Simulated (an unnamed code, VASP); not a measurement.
## Cs2LiScF6 in VASP and in the unnamed code

The input INCAR:

```
PREC = Accurate
ENCUT = 520
EDIFF = 1E-6
ISMEAR = 0
SIGMA = 0.05
LREAL = False
LASPH = True
NELM = 100
ALGO = Normal
ISIF = 2
LWAVE = False
LCHARG = False
GGA = PS
NBANDS = 48
```

File KPOINTS:

```
regular mesh
0
Gamma
  6 6 6
```

The input POSCAR:

```
Cs2LiScF6
1.0
    0.0000000000      4.2963951983      4.2963951983
    4.2963951983      0.0000000000      4.2963951983
    4.2963951983      4.2963951983      0.0000000000
Cs Li Sc F
2 1 1 6
Direct
    0.7500654417      0.7499345583      0.7500654417
    0.2500654417      0.2499345583      0.2500654417
    0.5080680787      0.4919319213      0.5080680787
    0.0078908778     -0.0078908778      0.0078908778
    0.7544521596      0.2455478404      0.2280913458
    0.2280913458      0.2455478404      0.7544521596
    0.2280913458      0.7719086542      0.7544521596
    0.2430085844      0.7569914156      0.2430085844
    0.7693693982      0.2306306018      0.7693693982
    0.7544521596      0.7719086542      0.2280913458
```

Input for the unnamed code:

```yaml
crystal:
  lattice:
    - [0.0, 4.2963951983, 4.2963951983]
    - [4.2963951983, 0.0, 4.2963951983]
    - [4.2963951983, 4.2963951983, 0.0]
  atoms:
    - { symbol: Cs, position: [0.7500654417, 0.7499345583, 0.7500654417] }
    - { symbol: Cs, position: [0.2500654417, 0.2499345583, 0.2500654417] }
    - { symbol: Li, position: [0.5080680787, 0.4919319213, 0.5080680787] }
    - { symbol: Sc, position: [0.0078908778, -0.0078908778, 0.0078908778] }
    - { symbol: F, position: [0.7544521596, 0.2455478404, 0.2280913458] }
    - { symbol: F, position: [0.2280913458, 0.2455478404, 0.7544521596] }
    - { symbol: F, position: [0.2280913458, 0.7719086542, 0.7544521596] }
    - { symbol: F, position: [0.2430085844, 0.7569914156, 0.2430085844] }
    - { symbol: F, position: [0.7693693982, 0.2306306018, 0.7693693982] }
    - { symbol: F, position: [0.7544521596, 0.7719086542, 0.2280913458] }
basis:
  ecutwfc: 420
kpoints:
  mp_grid: { grid: [6, 6, 6] }
hamiltonian:
  xc: pbesol
scf:
  occupations: { method: gaussian, width: 0.05 }
output:
  forces: true
  stress: true
  eigenvalues: true
  write_density: true
  write_potential: true
  elf: true
  volumetric_format: npy
```

Change from the starting cell: mode 22 (244.7 1/cm) frozen in, largest displacement +0.075 Å.

Alike in both runs: task single point; functional PBEsol; k mesh 6 × 6 × 6; occupations gaussian, width 0.05 eV; no spin polarisation.

|  | VASP | unnamed code |
| --- | --- | --- |
| version | VASP 6.6.1 | unnamed code |
| potentials or method | VASP PAW PBE potentials, release 64 (Cs_sv, Li_sv, Sc_sv, F) | scalar-relativistic, plane waves, PAW |
| plane-wave cutoff (eV) | 520 | 420 |
| valence electrons in the cell | 74 | 74 |

```tsv
	VASP	unnamed code	unnamed code less VASP
gap on the k mesh at the Fermi level (eV)	6.65	6.68	+0.030
least direct gap on the mesh (eV)	6.65	6.68	+0.031
rms of the force components (eV/Å)	0.181	0.182	+0.0006
```

VASP's potentials were made for PBE, not for PBEsol. Atom by atom the forces differ by 0.035 eV/Å (rms over components).

Spin-orbit coupling is off throughout. Noted on VASP's run: the cutoff is under 1.25 times that of the potentials, so the pressure is a little rough.

Cost of the runs:

- unnamed code: 14 s of wall time on 2 threads of an Arm Neoverse V1, started by `dft run input.yaml --threads 2 --pin off --max-ram 5120MiB --backend cpu --events-out ev --progress --plain --runs-dir out`.

Each run was timed once on a host shared with other jobs, which can slow it. A time includes anything else that the run computed. The unnamed code was a development build. These times show the scale of the cost.
